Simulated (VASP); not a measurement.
# W in VASP: single point with LDA

Aim: the single point of W with LDA.

All numbers are computed with VASP 6.6.1; they aren't measurements. Logs are shortened: lines on timing, memory, paths and dates and some standing lists are left out, and cuts for length are marked.

## Step 1: The cell of the first run

The cell holds a slab with vacuum, 4 atoms: a = 2.695 Å, b = 2.695 Å, c = 28.404 Å, α = 90.00°, β = 90.00°, γ = 109.47°.

## Step 2: Single point, LDA

Contents of INCAR:

```
PREC = Accurate ; ENCUT = 400
EDIFF = 1E-6 ; ISMEAR = 1
SIGMA = 0.1 ; LREAL = F
LASPH = T ; NELM = 120
ALGO = Normal ; ISIF = 2
LWAVE = F ; LCHARG = T
LDIPOL = T ; IDIPOL = 3
DIPOL = 0.5 0.5 0.648 ; LELF = T
LVHAR = T ; LVACPOTAV = T
NBANDS = 36 ; GGA_COMPAT = F
NELMDL = -8
```

Contents of KPOINTS:

```
regular mesh
0
Gamma
  14 14 1
```

Contents of POSCAR:

```
W
1.0
    2.6946228023      0.0000000044      0.0000000000
   -0.8982076298      2.5405147314      0.0000000000
    0.0000000000      0.0000000000     28.4042835226
W
4
Direct
    0.5000000000      0.5000000000      0.5311054389
    0.0000000000      0.0000000000      0.6093038294
    0.5000000000      0.5000000000      0.6878679609
    0.0000000000      0.0000000000      0.7638126362
```

Potentials or basis: VASP PAW LDA potentials, release 64 (W_sv).

Run with:

```bash
$ cat potpaw_LDA.64/W_sv/POTCAR > POTCAR
$ mpirun -np 1 vasp_std > vasp.out
```

OUTCAR:

```text
PREC = Accurate
   ENCUT = 400
   EDIFF = 1E-6
   ISMEAR = 1
   LREAL = F
   LASPH = T
   NELM = 120
   ISIF = 2
   NELMDL = -8

 ion  position               nearest neighbor table
   1  0.500  0.500  0.531-   2 2.71   2 2.71   2 3.13   2 3.13
   2  0.000  0.000  0.609-   1 2.71   1 2.71   3 2.72   3 2.72   1 3.13   1 3.13   3 3.13   3 3.13

   3  0.500  0.500  0.688-   4 2.66   4 2.66   2 2.72   2 2.72   4 3.08   4 3.08   2 3.13   2 3.13

   4  0.000  0.000  0.764-   3 2.66   3 2.66   3 3.08   3 3.08

  LATTYP: Found a base centered orthorhombic cell.
 ALAT       =     3.1114823790
 B/A-ratio  =     1.4142135771
 C/A-ratio  =     9.1288588727

  Lattice vectors:

 A1 = (   2.6946228023,   0.0000000044,   0.0000000000)
 A2 = (  -0.8982076298,   2.5405147314,   0.0000000000)
 A3 = (   0.0000000000,   0.0000000000,  28.4042835226)

Analysis of symmetry for initial positions (statically):
=====================================================================
 Subroutine PRICEL returns:
 Original cell was already a primitive cell.

 Routine SETGRP: Setting up the symmetry group for a
 base centered orthorhombic supercell.

 Subroutine GETGRP returns: Found  4 space group operations
 (whereof  4 operations were pure point group operations)
 out of a pool of  8 trial point group operations.

The static configuration has the point symmetry C_2v.

Analysis of symmetry for dynamics (positions and initial velocities):
=====================================================================
 Subroutine PRICEL returns:
 Original cell was already a primitive cell.

 Routine SETGRP: Setting up the symmetry group for a
 base centered orthorhombic supercell.

 Subroutine GETGRP returns: Found  4 space group operations
 (whereof  4 operations were pure point group operations)
 out of a pool of  8 trial point group operations.

The dynamic configuration has the point symmetry C_2v.

 Subroutine INISYM returns: Found  4 space group operations
 (whereof  4 operations are pure point group operations),
 and found     1 'primitive' translations

----------------------------------------------------------------------------------------

                                     Primitive cell

  volume of cell :     194.4480

  direct lattice vectors                    reciprocal lattice vectors
     2.694622802  0.000000004  0.000000000     0.371109455  0.131207011  0.000000000
    -0.898207630  2.540514731  0.000000000    -0.000000001  0.393621020  0.000000000
     0.000000000  0.000000000 28.404283523     0.000000000  0.000000000  0.035205958

[... 88 lines left out ...]
   LREAL  =      F    real-space projection
   EDIFFG = 0.1E-04   stopping-criterion for IOM
   NSW    =      0    number of steps for IOM
   IBRION =     -1    ionic relax: 0-MD 1-quasi-New 2-CG
   NFREE  =      0    steps in history (QN), initial steepest desc. (CG)
   ISIF   =      2    stress and relaxation
   ISYM   =      2    0-nonsym 1-usesym 2-fastsym
   POTIM  = 0.5000    time-step for ionic-motion
   TEBEG  =    0.0;   TEEND  =   0.0 temperature during run
   PSTRESS=    0.0 pullay stress
   NELECT =      56.0000    total number of electrons
   NUPDOWN=      -1.0000    fix difference up-down
   EMIN   =  10.00;   EMAX   =-10.00  energy-range for DOS
   EFERMI =   0.00;   METHOD = LEGACY
   ISMEAR =     1;   SIGMA  =   0.10  broadening in eV -4-tet -1-fermi 0-gaus
   EFERMI_NEDOS =   21; number of points for ismear=-14 and -15
   IALGO  =     38    algorithm
   IMIX   =      4    mixing-type and parameters
     AMIX     =   0.40;   BMIX     =  1.00
     AMIX_MAG =   1.60;   BMIX_MAG =  1.00
  volume/ion in A,a.u.               =      48.61       328.05
  Fermi-wavevector in a.u.,A,eV,Ry     =   1.081109  2.043001 15.902457  1.168798
  Thomas-Fermi vector in A             =   2.217118
   LORBIT       =      0    0 simple, 1 ext, 2 COOP (PROOUT), +10 PAW based schemes
   GGA     = CA    functional components
   LHFCALC =     F    Hartree Fock is set to
   AEXX    =    0.0000 exact exchange contribution
   IVDW    =     0    specifies the selected vdW correction
   LEPSILON=     F    determine dielectric tensor
   LRPA    =     F    only Hartree local field effects (RPA)
 non-spin polarized calculation
 Methfessel and Paxton  Order N= 1 SIGMA  =   0.10
  energy-cutoff  :      400.00
  volume of cell :      194.45
 maximum number of plane-waves:      3566
 NGX is ok and might be reduce to    18

 dipolmoment           0.000000      0.000000      0.223872 electrons x Angstroem

 number of electron      55.9999989 magnetization

 dipolmoment           0.000000      0.000000     -0.003465 electrons x Angstroem

 Free energy of the ion-electron system (eV)
  ---------------------------------------------------
  ext. energy  EPLUGINS =         0.00000000
  ---------------------------------------------------
  free energy    TOTEN  =       -53.30277453 eV

  energy without entropy =      -53.30280470  energy(sigma->0) =      -53.30278459

 E-fermi :   0.3116     XC(G=0):  -5.2163

 val. band max:        0.2999793688   @ k =  -0.0714   0.0714   0.0000
 cond. band min:       0.3399137663   @ k =  -0.1429   0.1429   0.0000
 fundamental gap:      0.0399343975
 Fermi energy:         0.3115863846

 k-point     1 :       0.0000    0.0000    0.0000
  band No.  band energies     occupation
      1     -73.5167      2.00000
      2     -73.4423      2.00000
      3     -73.2872      2.00000
      4     -73.2603      2.00000
      5     -38.6002      2.00000
      6     -38.2146      2.00000
[... 925 lines left out ...]
     35       3.4338      0.00000
     36       3.4685      0.00000

 [... further k-points ...]
[... 5 lines left out ...]
  --------------------------------------------------------------------------------------
  -------------------------------------------------------------------------------------
  Total       -1.9483403     -2.5688382     -0.8390678     -0.8775166      0.0000000      0.0000000
  in kB      -16.0535785    -21.1662441     -6.9135976     -7.2304007      0.0000000      0.0000000
  external PRESSURE =     -14.7111401 kB  Pullay stress =       0.0000000 kB

 VOLUME and BASIS-vectors are now :
 -----------------------------------------------------------------------------
  energy-cutoff  :      400.00
  volume of cell :      194.45
      direct lattice vectors                 reciprocal lattice vectors
     2.694622802  0.000000004  0.000000000     0.371109455  0.131207011  0.000000000
    -0.898207630  2.540514731  0.000000000    -0.000000001  0.393621020  0.000000000
     0.000000000  0.000000000 28.404283523     0.000000000  0.000000000  0.035205958

 POSITION                                       TOTAL-FORCE (eV/Angst)
 -----------------------------------------------------------------------------------
      0.89821      1.27026     15.08567         0.000000      0.000000      0.497768
      0.00000      0.00000     17.30684         0.000000      0.000000     -0.569168
      0.89821      1.27026     19.53840        -0.000000      0.000000     -0.001604
      0.00000      0.00000     21.69555         0.000000      0.000000      0.073003
 -----------------------------------------------------------------------------------
    total drift:                               -0.000000     -0.000000     -0.000164

  FREE ENERGIE OF THE ION-ELECTRON SYSTEM (eV)
  ---------------------------------------------------
  free  energy   TOTEN  =       -53.3027745299 eV

  energy  without entropy=      -53.3028047021  energy(sigma->0) =      -53.30278459

 vacuum level on the upper side and lower side of the slab         5.382         5.474
```

OSZICAR:

```text
N       E                     dE             d eps       ncg     rms          rms(c)
DAV:   1     0.586679376453E+03    0.58668E+03   -0.32668E+04  5136   0.123E+03
DAV:   2    -0.339769210551E+02   -0.62066E+03   -0.61145E+03  4860   0.423E+02
DAV:   3    -0.556533491178E+02   -0.21676E+02   -0.21097E+02  4864   0.853E+01
[... 21 lines left out ...]
DAV:  25    -0.533027598503E+02   -0.25531E-04   -0.11343E-06  2896   0.421E-03    0.193E-03
DAV:  26    -0.533027679811E+02   -0.81308E-05   -0.39780E-07  2648   0.503E-03    0.115E-03
DAV:  27    -0.533027727071E+02   -0.47259E-05   -0.15463E-07  2520   0.158E-03    0.132E-03
DAV:  28    -0.533027742519E+02   -0.15449E-05   -0.75741E-08  2376   0.249E-03    0.168E-04
DAV:  29    -0.533027745299E+02   -0.27792E-06   -0.12178E-08  2296   0.509E-04
   1 F= -.53302775E+02 E0= -.53302785E+02  d E =0.301722E-04
```

Wall time 6.1 min (1 thread of Intel Xeon (Emerald Rapids), shared host); peak memory 0.32 GiB.

What came out:

| Quantity | Value |
| --- | --- |
| Free energy | -53.3028 eV |
| Largest force | 0.569 eV/Å |
| Band gap on the k mesh | zero (bands 28 and 29 overlap by 2.08 eV) |

Forces in eV/Å, atoms in the order of the input:
```
W    0.000  0.000  0.498
W    0.000  0.000 -0.569
W    0.000  0.000 -0.002
W    0.000  0.000  0.073
```

Caveat: spin-orbit coupling is left out, which moves the levels of the heavy elements.

The gap in the log of VASP goes by the Fermi energy; the results here count the filled bands.